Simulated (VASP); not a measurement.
# Rh (Fm-3m) in VASP: relaxation of cell and atoms with RPBE

Aim: the relaxation of cell and atoms of Rh with RPBE.

Everything below comes from runs of VASP 6.6.1. Logs are shortened: lines on timing, memory, paths and dates and some standing lists are left out, and cuts for length are marked.

## (1) The cell of the first run

It takes space group Fm-3m (No. 225, cubic). The conventional cell has a = 3.857 Å, b = 3.857 Å, c = 3.857 Å, α = 90.00°, β = 90.00°, γ = 90.00°. Rh (site symmetry m-3m) has 12 Rh at 2.73 Å within 3.6 Å.

## (2) Relaxation of cell and atoms, RPBE

INCAR reads:

```
PREC = Accurate ; ENCUT = 600
EDIFF = 1E-6 ; ISMEAR = 0
SIGMA = 0.1 ; LREAL = False
LASPH = True ; NELM = 80
ALGO = Normal ; ISIF = 3
LWAVE = False ; LCHARG = False
GGA = RP ; IBRION = 2
NSW = 100 ; EDIFFG = -0.005
```

KPOINTS reads:

```
regular mesh
0
Gamma
  18 18 18
```

POSCAR reads:

```
Rh
1.0
    0.0000000000      1.9287464593      1.9287464593
    1.9287464593      0.0000000000      1.9287464593
    1.9287464593      1.9287464593      0.0000000000
Rh
1
Direct
    0.0000000000      0.0000000000      0.0000000000
```

Potentials or basis: VASP PAW PBE potentials, release 64 (Rh_pv).

Started as:

```
$ cat potpaw_PBE.64/Rh_pv/POTCAR > POTCAR
$ mpirun -np 1 vasp_std > vasp.out
```

OUTCAR:

```text
PREC = Accurate
   ENCUT = 600
   EDIFF = 1E-6
   ISMEAR = 0
   LREAL = False
   LASPH = True
   NELM = 80
   ISIF = 3
   GGA = RP
   IBRION = 2
   NSW = 100
   EDIFFG = -0.005

 ion  position               nearest neighbor table
   1  0.000  0.000  0.000-

  LATTYP: Found a face centered cubic cell.
 ALAT       =     3.8574929186

  Lattice vectors:

 A1 = (   0.0000000000,   1.9287464593,   1.9287464593)
 A2 = (   1.9287464593,   0.0000000000,   1.9287464593)
 A3 = (   1.9287464593,   1.9287464593,   0.0000000000)

Analysis of symmetry for initial positions (statically):
=====================================================================
 Subroutine PRICEL returns:
 Original cell was already a primitive cell.

 Routine SETGRP: Setting up the symmetry group for a
 face centered cubic supercell.

 Subroutine GETGRP returns: Found 48 space group operations
 (whereof 48 operations were pure point group operations)
 out of a pool of 48 trial point group operations.

The static configuration has the point symmetry O_h .

Analysis of symmetry for dynamics (positions and initial velocities):
=====================================================================
 Subroutine PRICEL returns:
 Original cell was already a primitive cell.

 Routine SETGRP: Setting up the symmetry group for a
 face centered cubic supercell.

 Subroutine GETGRP returns: Found 48 space group operations
 (whereof 48 operations were pure point group operations)
 out of a pool of 48 trial point group operations.

The dynamic configuration has the point symmetry O_h .

 Subroutine INISYM returns: Found 48 space group operations
 (whereof 48 operations are pure point group operations),
 and found     1 'primitive' translations

----------------------------------------------------------------------------------------

                                     Primitive cell

  volume of cell :      14.3501

  direct lattice vectors                    reciprocal lattice vectors
     0.000000000  1.928746459  1.928746459    -0.259235732  0.259235732  0.259235732
     1.928746459  0.000000000  1.928746459     0.259235732 -0.259235732  0.259235732
     1.928746459  1.928746459  0.000000000     0.259235732  0.259235732 -0.259235732

  length of vectors
     2.727659401  2.727659401  2.727659401     0.449009459  0.449009459  0.449009459

  position of ions in fractional coordinates (direct lattice)
     0.000000000  0.000000000  0.000000000

  ion indices of the primitive-cell ions
   primitive index   ion index
                 1           1

----------------------------------------------------------------------------------------

 KPOINTS: regular mesh

Automatic generation of k-mesh.
 Grid dimensions read from file:
 generate k-points for:   18   18   18

 Generating k-lattice:

  Cartesian coordinates                     Fractional coordinates (reciprocal lattice)
    -0.014401985  0.014401985  0.014401985     0.055555556  0.000000000  0.000000000
     0.014401985 -0.014401985  0.014401985     0.000000000  0.055555556  0.000000000
     0.014401985  0.014401985 -0.014401985     0.000000000  0.000000000  0.055555556

  Length of vectors
     0.024944970  0.024944970  0.024944970

  Shift w.r.t. Gamma in fractional coordinates (k-lattice)
     0.000000000  0.000000000  0.000000000

 Subroutine IBZKPT returns following result:
 ===========================================

 Found    195 irreducible k-points:

 Following reciprocal coordinates:
            Coordinates               Weight
  0.000000  0.000000  0.000000      1.000000
  0.055556  0.000000  0.000000      8.000000
  0.111111  0.000000  0.000000      8.000000
  0.166667  0.000000  0.000000      8.000000
  0.222222  0.000000  0.000000      8.000000
  0.277778  0.000000  0.000000      8.000000
[... 16 lines left out ...]
 -0.277778  0.055556  0.000000     24.000000
 -0.222222  0.055556  0.000000     24.000000
 [... further k-points ...]
   k-points           NKPTS =    195   k-points in BZ     NKDIM =    195   number of bands    NBANDS=     11
   number of dos      NEDOS =    301   number of ions     NIONS =      1
   total plane-waves  NPLWV =  13824
   dimension x,y,z NGX =    24 NGY =   24 NGZ =   24
   dimension x,y,z NGXF=    48 NGYF=   48 NGZF=   48
   ions per type =               1
   NGX,Y,Z   is equivalent  to a cutoff of  14.63, 14.63, 14.63 a.u.
   NGXF,Y,Z  is equivalent  to a cutoff of  29.26, 29.26, 29.26 a.u.
 SYSTEM =  unknown system
   PREC   = accura    normal or accurate (medium, high low for compatibility)
   ISTART =      0    job   : 0-new  1-cont  2-samecut
   ICHARG =      2    charge: 1-file 2-atom 10-const
   ISPIN  =      1    spin polarized calculation?
   LNONCOLLINEAR =      F non collinear calculations
   LSORBIT =      F    spin-orbit coupling
   LASPH  =      T    aspherical Exc in radial PAW
   ENCUT  =  600.0 eV  44.10 Ry    6.64 a.u.   5.45  5.45  5.45*2*pi/ulx,y,z
   NELM   =     80;   NELMIN=  2; NELMDL= -5     # of ELM steps
   EDIFF  = 0.1E-05   stopping-criterion for ELM
   LREAL  =      F    real-space projection
   EDIFFG = -.5E-02   stopping-criterion for IOM
   NSW    =    100    number of steps for IOM
   IBRION =      2    ionic relax: 0-MD 1-quasi-New 2-CG
   NFREE  =      1    steps in history (QN), initial steepest desc. (CG)
   ISIF   =      3    stress and relaxation
   ISYM   =      2    0-nonsym 1-usesym 2-fastsym
   POTIM  = 0.5000    time-step for ionic-motion
   TEBEG  =    0.0;   TEEND  =   0.0 temperature during run
   PSTRESS=    0.0 pullay stress
   NELECT =      15.0000    total number of electrons
   NUPDOWN=      -1.0000    fix difference up-down
   EMIN   =  10.00;   EMAX   =-10.00  energy-range for DOS
   EFERMI =   0.00;   METHOD = LEGACY
   ISMEAR =     0;   SIGMA  =   0.10  broadening in eV -4-tet -1-fermi 0-gaus
   EFERMI_NEDOS =   21; number of points for ismear=-14 and -15
   IALGO  =     38    algorithm
   IMIX   =      4    mixing-type and parameters
     AMIX     =   0.40;   BMIX     =  1.00
     AMIX_MAG =   1.60;   BMIX_MAG =  1.00
  volume/ion in A,a.u.               =      14.35        96.84
  Fermi-wavevector in a.u.,A,eV,Ry     =   1.661448  3.139682 37.557655  2.760410
  Thomas-Fermi vector in A             =   2.748510
   LORBIT       =      0    0 simple, 1 ext, 2 COOP (PROOUT), +10 PAW based schemes
   GGA     = RP    functional components
   LHFCALC =     F    Hartree Fock is set to
   AEXX    =    0.0000 exact exchange contribution
   IVDW    =     0    specifies the selected vdW correction
   LEPSILON=     F    determine dielectric tensor
   LRPA    =     F    only Hartree local field effects (RPA)
 conjugate gradient relaxation of ions
 non-spin polarized calculation
 Gauss-broadening in eV      SIGMA  =   0.10
  energy-cutoff  :      600.00
  volume of cell :       14.35
 maximum number of plane-waves:       531
 NGX is ok and might be reduce to    24

--------------------------------------- Ionic step        1  -------------------------------------------

 number of electron      14.9999998 magnetization

 Free energy of the ion-electron system (eV)
  ---------------------------------------------------
  ext. energy  EPLUGINS =         0.00000000
  ---------------------------------------------------
  free energy    TOTEN  =        -6.61972042 eV

  energy without entropy =       -6.61221719  energy(sigma->0) =       -6.61596881

------------------------ aborting loop because EDIFF is reached ----------------------------------------

  FORCE on cell =-STRESS in cart. coord.  units (eV):
  Direction    XX          YY          ZZ          XY          YZ          ZX
  --------------------------------------------------------------------------------------
  -------------------------------------------------------------------------------------
  Total       -0.0543342     -0.0543342     -0.0543342     -0.0000000      0.0000000      0.0000000
  in kB       -6.0663582     -6.0663582     -6.0663582     -0.0000000      0.0000000      0.0000000
  external PRESSURE =      -6.0663582 kB  Pullay stress =       0.0000000 kB
[... 55 lines left out ...]
  energy  without entropy=       -6.6121996206  energy(sigma->0) =       -6.61589843

--------------------------------------- Ionic step        3  -------------------------------------------

 number of electron      14.9999998 magnetization

 Free energy of the ion-electron system (eV)
  ---------------------------------------------------
  ext. energy  EPLUGINS =         0.00000000
  ---------------------------------------------------
  free energy    TOTEN  =        -6.61982945 eV

  energy without entropy =       -6.61237204  energy(sigma->0) =       -6.61610075

 E-fermi :  11.2787     XC(G=0): -13.6785

 val. band max:       11.2775201795   @ k =   0.5000   0.3889   0.0556
 cond. band min:      11.2877176257   @ k =  -0.4444   0.3333   0.1667
 fundamental gap:      0.0101974461
 Fermi energy:        11.2787411940

 k-point     1 :       0.0000    0.0000    0.0000
  band No.  band energies     occupation
      1     -35.0423      2.00000
      2     -35.0423      2.00000
      3     -35.0423      2.00000
      4       3.6475      2.00000
      5       8.3881      2.00000
      6       8.3881      2.00000
      7       8.3881      2.00000
      8      10.3364      2.00000
      9      10.3364      2.00000
     10      27.3031      0.00000
     11      31.9890      0.00000
[... 309 lines left out ...]
 k-point    24 :      -0.2222    0.0556    0.0000
  band No.  band energies     occupation
      1     -35.3489      2.00000
      2     -35.1052      2.00000
      3     -35.0775      2.00000
      4       5.4330      2.00000
      5       8.0654      2.00000
      6       8.7567      2.00000
      7       8.8062      2.00000
      8      10.1651      2.00000
      9      10.8012      2.00000
     10      26.4664      0.00000
     11      28.8330      0.00000

 [... further k-points ...]

------------------------ aborting loop because EDIFF is reached ----------------------------------------

  FORCE on cell =-STRESS in cart. coord.  units (eV):
  Direction    XX          YY          ZZ          XY          YZ          ZX
  --------------------------------------------------------------------------------------
  -------------------------------------------------------------------------------------
  Total        0.0014767      0.0014767      0.0014767      0.0000000      0.0000000      0.0000000
  in kB        0.1654179      0.1654179      0.1654179      0.0000000      0.0000000      0.0000000
  external PRESSURE =       0.1654179 kB  Pullay stress =       0.0000000 kB
[... 16 lines left out ...]
  FREE ENERGIE OF THE ION-ELECTRON SYSTEM (eV)
  ---------------------------------------------------
  free  energy   TOTEN  =        -6.6198294517 eV

  energy  without entropy=       -6.6123720399  energy(sigma->0) =       -6.61610075

 reached required accuracy - stopping structural energy minimisation
```

It took 41 s on 1 thread of Intel Xeon 6975P-C (Granite Rapids), shared host; peak memory 0.17 GiB.

What came out:

* Free energy: -6.6198 eV
* Relaxed volume: 14.30 Å³/atom
* Relaxed cell: a = 2.725 Å, b = 2.725 Å, c = 2.725 Å, α = 60.00°, β = 60.00°, γ = 60.00°
* Space group after relaxing (to 0.1 Å): Fm-3m (No. 225)
* Energy gained by relaxing: 0.1 meV/atom
* Ionic steps: 3
* Pressure after relaxing: 0.0 GPa
* Band gap on the k mesh: zero (an odd number of electrons rules out a gap without spin polarisation)

Step by step:
```csv
step,energy change (eV),largest force (eV/Å),pressure (GPa),volume (Å³)
1,0.0000,0.0000,-0.61,14.35
2,0.0001,0.0000,1.14,14.24
3,-0.0001,0.0000,0.02,14.30
```

Final structure:
```
Rh
1.0
     0.00000    1.92661    1.92661
     1.92661    0.00000    1.92661
     1.92661    1.92661    0.00000
Rh
1
Direct
  0.00000 0.00000 0.00000
```

Levels at points of the mesh, in eV from the Fermi level:
```
           k point  band 3  band 4  band 5  band 6  band 7  band 8  band 9  band 10  band 11
(0.00, 0.00, 0.00)  -46.32   -7.63   -2.89   -2.89   -2.89   -0.94   -0.94    16.02    20.71
(0.50, 0.00, 0.00)  -46.41   -5.78   -2.96   -2.96    0.52    0.52    0.80     8.27    15.51
(0.50, 0.50, 0.00)  -46.56   -5.94   -5.59    0.49    0.91    0.91    3.25    11.80    13.14
```

Caveat: the PAW data sets were made with another functional, which shifts forces and pressure a little.
